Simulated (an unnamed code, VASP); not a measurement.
Two plane-wave programs on WS2

File POSCAR:

```
WS2
1.0
    3.3585119856      0.0000000000      0.0000000000
   -1.6792559928      2.9085566985      0.0000000000
    0.0000000000      0.0000000000     21.2557790972
W S
2 4
Direct
    0.3333333333      0.6666666667      0.6379434935
    0.6666666667      0.3333333333      0.3620565065
    0.3333333333      0.6666666667      0.2962425097
    0.6666666667      0.3333333333      0.5721038223
    0.3333333333      0.6666666667      0.4278961777
    0.6666666667      0.3333333333      0.7037574903
```

Contents of INCAR.step1:

```
SYSTEM = WS2
PREC     = Accurate       ! precision mode
ENCUT    = 520            ! plane-wave cutoff, eV
ISMEAR   = 0              ! smearing method
SIGMA    = 0.05           ! smearing width, eV
LREAL    = .FALSE.        ! projectors in reciprocal space
LASPH    = .TRUE.         ! aspherical terms in the spheres
NELM     = 60             ! most SCF steps
NBANDS   = 35             ! bands
GGA      = PE             ! functional
ALGO     = Normal         ! electronic algorithm
EDIFF    = 1E-4           ! SCF threshold, eV
LWAVE    = .TRUE.         ! write WAVECAR
LCHARG   = .FALSE.        ! write CHGCAR
```

Contents of INCAR.step2:

```
SYSTEM = WS2
PREC     = Accurate       ! precision mode
ENCUT    = 520            ! plane-wave cutoff, eV
EDIFF    = 1E-7           ! SCF threshold, eV
ISMEAR   = 0              ! smearing method
SIGMA    = 0.05           ! smearing width, eV
LREAL    = .FALSE.        ! projectors in reciprocal space
LASPH    = .TRUE.         ! aspherical terms in the spheres
NELM     = 60             ! most SCF steps
ALGO     = Normal         ! electronic algorithm
ISIF     = 2              ! what is computed and relaxed
LWAVE    = .FALSE.        ! write WAVECAR
LCHARG   = .FALSE.        ! write CHGCAR
METAGGA  = R2SCAN         ! meta-GGA
LMIXTAU  = .TRUE.       
NBANDS   = 35             ! bands
ISTART   = 1
```

Contents of KPOINTS:

```
regular mesh
0
G
  12 12 2
  0 0 0
```

Input for the unnamed code:

```yaml
crystal:
  lattice:
    - [3.3585119856, 0.0, 0.0]
    - [-1.6792559928, 2.9085566985, 0.0]
    - [0.0, 0.0, 21.2557790972]
  atoms:
    - { symbol: W, position: [0.3333333333, 0.6666666667, 0.6379434935] }
    - { symbol: W, position: [0.6666666667, 0.3333333333, 0.3620565065] }
    - { symbol: S, position: [0.3333333333, 0.6666666667, 0.2962425097] }
    - { symbol: S, position: [0.6666666667, 0.3333333333, 0.5721038223] }
    - { symbol: S, position: [0.3333333333, 0.6666666667, 0.4278961777] }
    - { symbol: S, position: [0.6666666667, 0.3333333333, 0.7037574903] }
basis:
  ecutwfc: 500
kpoints:
  mp_grid: { grid: [12, 12, 2] }
hamiltonian:
  xc: r2scan
scf:
  occupations: { method: gaussian, width: 0.05 }
output:
  forces: true
  stress: true
  eigenvalues: true
```

Alike in both runs: task single point; functional r2SCAN; k mesh 12 × 12 × 2; occupations gaussian, width 0.05 eV; no spin polarisation.

```csv
,VASP,unnamed code
version,VASP 6.6.1,unnamed code
potentials or method,"VASP PAW PBE potentials, release 64 (W_sv, S)","scalar-relativistic, plane waves, PAW"
plane-wave cutoff (eV),520,500
valence electrons in the cell,52,52
```

|  | VASP | unnamed code | unnamed code less VASP |
| --- | --- | --- | --- |
| gap on the k mesh at the Fermi level (eV) | none | none | - |
| rms of the force components (eV/Å) | 1.070 | 1.065 | -0.0045 |

VASP's potentials were made for PBE, not for r2SCAN. Atom by atom the forces differ by 0.005 eV/Å (rms over components). A gap of «none» marks a metal or a gap that the smearing closes.

Neither program's run includes spin-orbit coupling.

How long it took:

|  | unnamed code | VASP |
| --- | --- | --- |
| wall time | 30 s | not given |
| run on | 1 thread | 1 core |
| processor | Intel Xeon at 2.7 GHz | Intel Xeon Platinum 8259CL (Skylake/Cascade Lake) |
| launch command | `dft run input.yaml --threads 1 --pin off --max-ram 2560MiB --backend cpu --events-out ev --progress --plain --runs-dir out` | `mpirun -np 1 vasp_std > vasp.out` |

Each time is that of a single run on a shared host, so it is rough. A time includes anything else that the run computed. The unnamed code was a development build.
